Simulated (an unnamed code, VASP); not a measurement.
**Hf2Si3: VASP beside the unnamed code**

```
CELL_PARAMETERS angstrom
2.62068 -2.76437 0.00000
2.62068 2.76437 0.00000
0.00000 0.00000 6.65996
ATOMIC_POSITIONS crystal
Hf 0.50000 0.50000 0.32876
Hf 0.50000 0.50000 0.67124
Si 0.50000 0.50000 0.00000
Si 0.00000 0.50000 0.00000
Si 0.50000 0.00000 0.00000
```

Alike in both runs: task relaxation of cell and atoms; functional PBE; k mesh 4 × 4 × 4; occupations gaussian, width 0.1 eV; no spin polarisation.

|  | VASP | unnamed code |
| --- | --- | --- |
| version | VASP 6.6.1 | unnamed code |
| potentials or method | VASP PAW PBE potentials, release 64 (Hf_pv, Si), cutoff 600 eV | scalar-relativistic, plane waves, PAW |
| valence electrons in the cell | 32 | 64 |

The unnamed code gave:

| Property | Result |
| --- | --- |
| gap on the k mesh at the Fermi level, each at its own relaxed structure (eV) | none |
| relaxed volume (Å³/atom) | 28.87 |
| relaxed cell length with the largest relative difference (Å) | 7.705 |

Question: Which values does VASP return?

Answer: gap on the k mesh at the Fermi level, each at its own relaxed structure (eV): none; relaxed volume (Å³/atom): 28.88; relaxed cell length with the largest relative difference (Å): 7.699.

A gap of «none» marks a metal or a gap that the smearing closes. VASP's potentials hold 32 valence electrons a cell and the unnamed code's 64, so a difference there can come from the potentials and not from the codes.

The k mesh is coarse, so the values compare programs but aren't converged. Spin-orbit coupling is off throughout. Noted on VASP's run: the volume moved by over 15 %.

Run times:

|  | VASP | unnamed code |
| --- | --- | --- |
| wall time | not given | 42 s |
| run on | 1 core | 1 thread |
| processor | Intel Xeon 6975P-C (Granite Rapids) | AMD EPYC 9R45 (Zen 5) |
| launch command | `mpirun -np 1 vasp_std > vasp.out` | `dft run input.yaml --threads 1 --pin off --max-ram 2560MiB --backend cpu --events-out ev --progress --plain --runs-dir out` |

Each run was timed once on a shared host, so it is rough. The unnamed code's time covers its whole relaxation, of 17 steps. The unnamed code was a development build.
